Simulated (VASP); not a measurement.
Input of a VASP 6.6.1 run:

The input INCAR:

```
SYSTEM = Mg16O15
PREC = Accurate ; ENCUT = 520
EDIFF = 1E-6 ; ISMEAR = -1
SIGMA = 0.01 ; LREAL = Auto
LASPH = .TRUE. ; NELM = 120
ALGO = Normal ; ISIF = 2
LWAVE = .FALSE. ; LCHARG = .FALSE.
GGA = PE ; NELECT = 120.0
NBANDS = 82 ; GGA_COMPAT = .FALSE.
```

The input KPOINTS:

```
regular mesh
0
G
  1 1 1
  0 0 0
```

Contents of POSCAR:

```
Mg16O15
1.0
   -4.2543812300      4.2543812300      4.2543812300
    4.2543812300     -4.2543812300      4.2543812300
    4.2543812300      4.2543812300     -4.2543812300
Mg O
16 15
Direct
    0.0099241224      0.0084713847      0.0081874421
   -0.0023856583      0.2498578389      0.7493660835
    0.0115136602      0.5033514592      0.5030659888
   -0.0023988212      0.7496560199      0.2495909376
    0.2460116862     -0.0018706598      0.7501276513
    0.2435099123      0.2280278723      0.5157381018
    0.2434633720      0.5160010073      0.2277663772
    0.2460309604      0.7503872661     -0.0021072395
    0.4990021780      0.0004800933      0.5002584124
    0.4930386786      0.2312912141      0.2310370056
    0.4989925409      0.5005445880      0.0002108415
    0.4912509921      0.7619661532      0.7617198189
    0.7365235579     -0.0117337863      0.2496788470
    0.7364792506      0.2499411648     -0.0120413515
    0.7710891015      0.5038209752      0.7684980079
    0.7710886314      0.7687774845      0.5035412635
   -0.0073050576     -0.0002451590      0.4949146271
    0.1237298614      0.3161748859      0.3157308730
   -0.0072802596      0.4951777676     -0.0004764500
   -0.0106174077      0.7455374421      0.7452536171
    0.2526051244     -0.0067544488      0.2473893248
    0.2525773883      0.2476966551     -0.0069828016
    0.2528571000      0.5075085854      0.7636968396
    0.2528292463      0.7638963986      0.5071721088
    0.5068305785      0.0041587716      0.0038784724
    0.5049945888      0.2597221406      0.7473666153
    0.5049648548      0.7476149475      0.2594497156
    0.7467162269     -0.0048264363      0.7518489357
    0.7465132597      0.2531841746      0.4961649852
    0.7465178432      0.4964401133      0.2529030526
    0.7467109383      0.7521220659     -0.0051100263
```

Potentials or basis: VASP PAW PBE potentials, release 64 (Mg, O).

The run is started by

```console
$ cat potpaw_PBE.64/Mg/POTCAR potpaw_PBE.64/O/POTCAR > POTCAR
$ mpirun -np 1 vasp_gam > vasp.out
```

Question: What does it give for the largest force?

Answer: 2.066 eV/Å.

Forces in eV/Å, atoms in the order of the input:
```
Mg   0.215  0.037  0.039
Mg   0.003  0.042  0.040
Mg  -0.159  0.007  0.009
Mg  -0.002  0.042  0.041
Mg  -0.002 -0.007  0.023
Mg   0.022 -0.166  0.099
Mg   0.020  0.093 -0.142
Mg  -0.002  0.023 -0.008
Mg  -0.001  0.029  0.028
Mg  -0.253  0.109  0.112
Mg   0.001  0.032  0.026
Mg   0.307  0.138  0.142
Mg   0.007  0.108  0.158
Mg   0.007  0.163  0.110
Mg   0.007  0.097  0.050
Mg   0.007  0.050  0.092
O   -0.002  0.136  0.031
O   -0.127 -1.436 -1.480
O   -0.003  0.018  0.137
O    0.008  0.039  0.039
O    0.099  0.055  0.121
O    0.090  0.123  0.058
O   -0.137  0.027  0.152
O   -0.127  0.152  0.032
O    0.010  0.022  0.023
O   -0.001 -0.037  0.046
O   -0.002  0.047 -0.030
O   -0.014  0.004  0.022
O    0.021  0.026  0.002
O    0.021  0.002  0.024
O   -0.013  0.023  0.002
```

Caveat: the k points lie up to 1.04 Å⁻¹ apart; the cell carries a net charge on a neutralising background, which shifts energy and pressure.

The PBE single point behind this (31 atoms in its input) took 87 s (wall time) on one MPI rank of Intel Xeon 6975P-C. The host was shared, so the time is rough.
